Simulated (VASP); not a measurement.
Here is a VASP 6.6.1 calculation.

The input POSCAR:

```
Fe
1.0
   -1.3650158294      1.3650158294      1.3650158294
    1.3650158294     -1.3650158294      1.3650158294
    1.3650158294      1.3650158294     -1.3650158294
Fe
1
Direct
    0.0000000000      0.0000000000      0.0000000000
```

INCAR.step1

```
PREC     = Accurate       # precision mode
ENCUT    = 660            # plane-wave cutoff, eV
ISMEAR   = -1             # smearing method
SIGMA    = 0.1            # smearing width, eV
LREAL    = False          # projectors in reciprocal space
LASPH    = True           # aspherical terms in the spheres
NELM     = 120            # most SCF steps
NBANDS   = 10             # bands
GGA      = PE             # functional
ALGO     = Normal         # electronic algorithm
EDIFF    = 1E-5           # SCF threshold, eV
LWAVE    = True           # write WAVECAR
LCHARG   = False          # write CHGCAR
GGA_COMPAT= False
```

INCAR.step2

```
PREC     = Accurate       # precision mode
ENCUT    = 660            # plane-wave cutoff, eV
EDIFF    = 1E-6           # SCF threshold, eV
ISMEAR   = -1             # smearing method
SIGMA    = 0.1            # smearing width, eV
LREAL    = False          # projectors in reciprocal space
LASPH    = True           # aspherical terms in the spheres
NELM     = 120            # most SCF steps
ALGO     = Normal         # electronic algorithm
ISIF     = 2              # what is computed and relaxed
LWAVE    = False          # write WAVECAR
LCHARG   = False          # write CHGCAR
METAGGA  = R2SCAN         # meta-GGA
LMIXTAU  = True         
NBANDS   = 10             # bands
ISTART   = 1            
GGA_COMPAT= False
```

File KPOINTS:

```
Automatic mesh
0
Gamma
  6 6 6
```

Potentials or basis: VASP PAW PBE potentials, release 64 (Fe).

Launch:

```console
$ cat potpaw_PBE.64/Fe/POTCAR > POTCAR
$ cp INCAR.step1 INCAR
$ mpirun -np 1 vasp_std > vasp.out
$ cp INCAR.step2 INCAR
$ mpirun -np 1 vasp_std > vasp.out
```

Problem. What does it give for the band gap on the k mesh?

Solution. Zero (band 4 reaches 8.06 eV, above the bottom of band 5 at 5.76 eV).

Problem. Predict the pressure.

Solution. 2.1 GPa.

Caveat: the k points lie up to 0.54 Å⁻¹ apart; the PAW data sets were made with another functional, which shifts forces and pressure a little; the run has no spin polarisation. Spin polarisation is off, so any magnetic state and its effect on volume and gap are missing.

Timing: the r2SCAN single point behind this took 8.9 s (wall time) on one MPI rank of Intel Xeon Platinum 8559C (Emerald Rapids). The host was shared with other jobs, which can slow a run.
